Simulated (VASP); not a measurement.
# AlN (F-43m) in VASP: a series of runs

AlN is run at these levels: r2SCAN+rVV10; tasks: single point, relaxation of cell and atoms.

Program: VASP 6.6.1. These are calculated values, not measurements. Logs are shortened: lines on timing, memory, paths and dates and some standing lists are left out, and cuts for length are marked.

**1. The cell of the first run**

It takes space group F-43m (No. 216, cubic). The conventional cell has a = 4.380 Å, b = 4.380 Å, c = 4.380 Å, α = 90.00°, β = 90.00°, γ = 90.00°. Within 2.5 Å of Al (site symmetry -43m) lie 4 N at 1.90 Å. N (site symmetry -43m) has 4 Al at 1.90 Å within 2.5 Å.

**2. Single point, r2SCAN+rVV10**

POSCAR

```
AlN
1.0
    0.0000000000      2.1900000000      2.1900000000
    2.1900000000      0.0000000000      2.1900000000
    2.1900000000      2.1900000000      0.0000000000
Al N
1 1
Direct
    0.0000000000      0.0000000000      0.0000000000
    0.2500000000      0.2500000000      0.2500000000
```

INCAR.step1

```
PREC = Accurate ; ENCUT = 660
ISMEAR = 0 ; SIGMA = 0.1
LREAL = F ; LASPH = T
NELM = 120 ; NBANDS = 11
GGA = PE ; ALGO = Normal
EDIFF = 1E-5 ; LWAVE = T
LCHARG = F ; GGA_COMPAT = F
```

INCAR.step2

```
PREC = Accurate ; ENCUT = 660
EDIFF = 1E-6 ; ISMEAR = 0
SIGMA = 0.1 ; LREAL = F
LASPH = T ; NELM = 120
ALGO = Normal ; ISIF = 2
LWAVE = F ; LCHARG = T
METAGGA = R2SCAN ; LMIXTAU = T
LUSE_VDW = T ; IVDW_NL = 2
BPARAM = 11.95 ; CPARAM = 0.0093
LELF = T ; LVHAR = T
NBANDS = 11 ; ISTART = 1
GGA_COMPAT = F
```

KPOINTS

```
Automatic mesh
0
Gamma
  8 8 8
```

Potentials or basis: VASP PAW PBE potentials, release 64 (Al, N).

Started as:

```bash
$ cat potpaw_PBE.64/Al/POTCAR potpaw_PBE.64/N/POTCAR > POTCAR
$ cp INCAR.step1 INCAR
$ mpirun -np 1 vasp_std > vasp.out
$ cp INCAR.step2 INCAR
$ mpirun -np 1 vasp_std > vasp.out
```

OUTCAR:

```text
PREC = Accurate
   ENCUT = 660
   EDIFF = 1E-6
   ISMEAR = 0
   LREAL = F
   LASPH = T
   NELM = 120
   ISIF = 2
   METAGGA = R2SCAN
   IVDW_NL = 2
   BPARAM = 11.95
   ISTART = 1

 ion  position               nearest neighbor table
   1  0.000  0.000  0.000-   2 1.90   2 1.90   2 1.90   2 1.90
   2  0.250  0.250  0.250-   1 1.90   1 1.90   1 1.90   1 1.90

  LATTYP: Found a face centered cubic cell.
 ALAT       =     4.3800000000

  Lattice vectors:

 A1 = (   0.0000000000,   2.1900000000,   2.1900000000)
 A2 = (   2.1900000000,   0.0000000000,   2.1900000000)
 A3 = (   2.1900000000,   2.1900000000,   0.0000000000)

Analysis of symmetry for initial positions (statically):
=====================================================================
 Subroutine PRICEL returns:
 Original cell was already a primitive cell.

 Routine SETGRP: Setting up the symmetry group for a
 face centered cubic supercell.

 Subroutine GETGRP returns: Found 24 space group operations
 (whereof 24 operations were pure point group operations)
 out of a pool of 48 trial point group operations.

The static configuration has the point symmetry T_d .

Analysis of symmetry for dynamics (positions and initial velocities):
=====================================================================
 Subroutine PRICEL returns:
 Original cell was already a primitive cell.

 Routine SETGRP: Setting up the symmetry group for a
 face centered cubic supercell.

 Subroutine GETGRP returns: Found 24 space group operations
 (whereof 24 operations were pure point group operations)
 out of a pool of 48 trial point group operations.

The dynamic configuration has the point symmetry T_d .

 Subroutine INISYM returns: Found 24 space group operations
 (whereof 24 operations are pure point group operations),
 and found     1 'primitive' translations

----------------------------------------------------------------------------------------

                                     Primitive cell

  volume of cell :      21.0069

  direct lattice vectors                    reciprocal lattice vectors
     0.000000000  2.190000000  2.190000000    -0.228310502  0.228310502  0.228310502
     2.190000000  0.000000000  2.190000000     0.228310502 -0.228310502  0.228310502
     2.190000000  2.190000000  0.000000000     0.228310502  0.228310502 -0.228310502

  length of vectors
     3.097127702  3.097127702  3.097127702     0.395445390  0.395445390  0.395445390
[... 89 lines left out ...]
   POTIM  = 0.5000    time-step for ionic-motion
   TEBEG  =    0.0;   TEEND  =   0.0 temperature during run
   PSTRESS=    0.0 pullay stress
   NELECT =       8.0000    total number of electrons
   NUPDOWN=      -1.0000    fix difference up-down
   EMIN   =  10.00;   EMAX   =-10.00  energy-range for DOS
   EFERMI =   0.00;   METHOD = LEGACY
   ISMEAR =     0;   SIGMA  =   0.10  broadening in eV -4-tet -1-fermi 0-gaus
   EFERMI_NEDOS =   21; number of points for ismear=-14 and -15
   IALGO  =     38    algorithm
   IMIX   =      4    mixing-type and parameters
     AMIX     =   0.40;   BMIX     =  1.00
     AMIX_MAG =   1.60;   BMIX_MAG =  1.00
  volume/ion in A,a.u.               =      10.50        70.88
  Fermi-wavevector in a.u.,A,eV,Ry     =   1.186636  2.242416 19.158419  1.408104
  Thomas-Fermi vector in A             =   2.322804
   LORBIT       =      0    0 simple, 1 ext, 2 COOP (PROOUT), +10 PAW based schemes
   METAGGA = R2SCAN    functional components
   LHFCALC =     F    Hartree Fock is set to
   AEXX    =    0.0000 exact exchange contribution
   IVDW_NL    =     2    kernel type
   BPARAM     =11.9500
   IVDW    =     0    specifies the selected vdW correction
   LEPSILON=     F    determine dielectric tensor
   LRPA    =     F    only Hartree local field effects (RPA)
 non-spin polarized calculation
 Gauss-broadening in eV      SIGMA  =   0.10
  energy-cutoff  :      660.00
  volume of cell :       21.01
 maximum number of plane-waves:       869
 NGX is ok and might be reduce to    28

 number of electron       7.9999999 magnetization

 Free energy of the ion-electron system (eV)
  ---------------------------------------------------
  ext. energy  EPLUGINS =         0.00000000
  ---------------------------------------------------
  free energy    TOTEN  =       -18.99091933 eV

  energy without entropy =      -18.99091933  energy(sigma->0) =      -18.99091933

 E-fermi :   6.1515     XC(G=0): -11.4185

 val. band max:        5.6095920166   @ k =   0.0000   0.0000   0.0000
 cond. band min:       9.4936793219   @ k =   0.5000   0.5000   0.0000
 fundamental gap:      3.8840873053
 Fermi energy:         6.1514914564

 k-point     1 :       0.0000    0.0000    0.0000
  band No.  band energies     occupation
      1     -10.0928      2.00000
      2       5.6096      2.00000
      3       5.6096      2.00000
      4       5.6096      2.00000
      5      10.3864      0.00000
      6      19.0240      0.00000
      7      19.0240      0.00000
      8      19.0240      0.00000
      9      24.0585      0.00000
     10      24.0585      0.00000
     11      25.7265      0.00000
[... 309 lines left out ...]
 k-point    24 :      -0.3750    0.2500    0.1250
  band No.  band energies     occupation
      1      -7.7839      2.00000
      2       0.4531      2.00000
      3       3.3739      2.00000
      4       4.4880      2.00000
      5      13.3863      0.00000
      6      15.6207      0.00000
      7      18.6878      0.00000
      8      19.1336      0.00000
      9      23.8160      0.00000
     10      25.4362      0.00000
     11      28.8419      0.00000

 [... further k-points ...]

------------------------ aborting loop because EDIFF is reached ----------------------------------------

  FORCE on cell =-STRESS in cart. coord.  units (eV):
  Direction    XX          YY          ZZ          XY          YZ          ZX
  --------------------------------------------------------------------------------------
  -------------------------------------------------------------------------------------
  Total       -0.3268320     -0.3268320     -0.3268320     -0.0000000      0.0000000      0.0000000
  in kB      -24.9271593    -24.9271593    -24.9271593     -0.0000000      0.0000000      0.0000000
  external PRESSURE =     -24.9271593 kB  Pullay stress =       0.0000000 kB

 VOLUME and BASIS-vectors are now :
 -----------------------------------------------------------------------------
  energy-cutoff  :      660.00
  volume of cell :       21.01
      direct lattice vectors                 reciprocal lattice vectors
     0.000000000  2.190000000  2.190000000    -0.228310502  0.228310502  0.228310502
     2.190000000  0.000000000  2.190000000     0.228310502 -0.228310502  0.228310502
     2.190000000  2.190000000  0.000000000     0.228310502  0.228310502 -0.228310502

 POSITION                                       TOTAL-FORCE (eV/Angst)
 -----------------------------------------------------------------------------------
      0.00000      0.00000      0.00000         0.000000      0.000000      0.000000
      1.09500      1.09500      1.09500        -0.000000     -0.000000     -0.000000
 -----------------------------------------------------------------------------------
    total drift:                                0.000000      0.000000      0.000000

  FREE ENERGIE OF THE ION-ELECTRON SYSTEM (eV)
  ---------------------------------------------------
  free  energy   TOTEN  =       -18.9909193261 eV

  energy  without entropy=      -18.9909193261  energy(sigma->0) =      -18.99091933
```

Wall time 98 s (1 thread of Intel Xeon 8481C, shared host); peak memory 0.25 GiB.

What came out:

| Quantity | Value |
| --- | --- |
| Free energy | -18.9909 eV |
| Pressure | -2.5 GPa |
| Band gap on the k mesh | 3.88 eV (least direct gap 4.78 eV) |

Caveat: the PAW data sets were made with another functional, which shifts forces and pressure a little.

**3. Relaxation of cell and atoms, r2SCAN+rVV10**

POSCAR is that of step 2.

INCAR.step1

```
PREC = Accurate ; ENCUT = 660
ISMEAR = 0 ; SIGMA = 0.02
LREAL = F ; LASPH = T
NELM = 120 ; GGA = PE
ALGO = Normal ; EDIFF = 1E-5
LWAVE = T ; LCHARG = F
GGA_COMPAT = F ; IBRION = 2
ISIF = 3 ; EDIFFG = -0.005
NELMIN = 4 ; NSW = 100
```

INCAR.step2

```
PREC = Accurate ; ENCUT = 660
EDIFF = 1E-7 ; ISMEAR = 0
SIGMA = 0.02 ; LREAL = F
LASPH = T ; NELM = 120
ALGO = Normal ; ISIF = 3
LWAVE = F ; LCHARG = F
METAGGA = R2SCAN ; LMIXTAU = T
LUSE_VDW = T ; IVDW_NL = 2
BPARAM = 11.95 ; CPARAM = 0.0093
IBRION = 2 ; NSW = 100
EDIFFG = -0.002 ; ISTART = 1
GGA_COMPAT = F ; NELMIN = 4
```

KPOINTS

```
Automatic mesh
0
Gamma
  10 10 10
```

Potentials or basis: VASP PAW PBE potentials, release 64 (Al, N).

Started as:

```bash
$ cat potpaw_PBE.64/Al/POTCAR potpaw_PBE.64/N/POTCAR > POTCAR
$ cp INCAR.step1 INCAR
$ mpirun -np 1 vasp_std > vasp.out
$ cp INCAR.step2 INCAR
$ mpirun -np 1 vasp_std > vasp.out
```

It took 6.3 min on 1 thread of Intel Xeon 8481C, shared host; peak memory 0.27 GiB.

Results (log left out):

```yaml
Free_energy: -18.9929 eV
Relaxed_volume: 10.38 Å³/atom
Relaxed_cell: a = 3.085 Å, b = 3.085 Å, c = 3.085 Å, α = 60.00°, β = 60.00°, γ = 60.00°
Space_group_after_relaxing_to_0.1_Å: F-43m (No. 216)
Energy_gained_by_relaxing: 0.9 meV/atom
Ionic_steps: 4
Pressure_after_relaxing: 0.0 GPa
Band_gap_on_the_k_mesh: 3.89 eV (least direct gap 4.89 eV)
```

Step by step:
```
step  energy change (eV)  largest force (eV/Å)  pressure (GPa)  volume (Å³)
   1              0.0000                0.0000           -2.49        21.01
   2              0.0002                0.0000            2.60        20.51
   3             -0.0019                0.0000           -0.07        20.77
   4             -0.0019                0.0000            0.00        20.76
```

Final structure:
```xyz
2
Lattice="0.0000 2.1813 2.1813 2.1813 0.0000 2.1813 2.1813 2.1813 0.0000" Properties=species:S:1:pos:R:3 pbc="T T T"
Al    2.1813    2.1813    0.0000
N     1.0907    1.0907    1.0907
```

Levels at points of the mesh, in eV from the valence-band top:
```
           k point  band 1  band 2  band 3  band 4  band 5  band 6  band 7  band 8
(0.00, 0.00, 0.00)  -15.77    0.00    0.00    0.00    4.89   13.54   13.54   13.54
(0.50, 0.00, 0.00)  -13.74   -5.93   -0.49   -0.49    8.21   10.82   11.94   11.94
(0.50, 0.50, 0.00)  -13.11   -4.97   -1.81   -1.81    3.89    9.47   15.23   16.97
```

Caveat: the PAW data sets were made with another functional, which shifts forces and pressure a little.
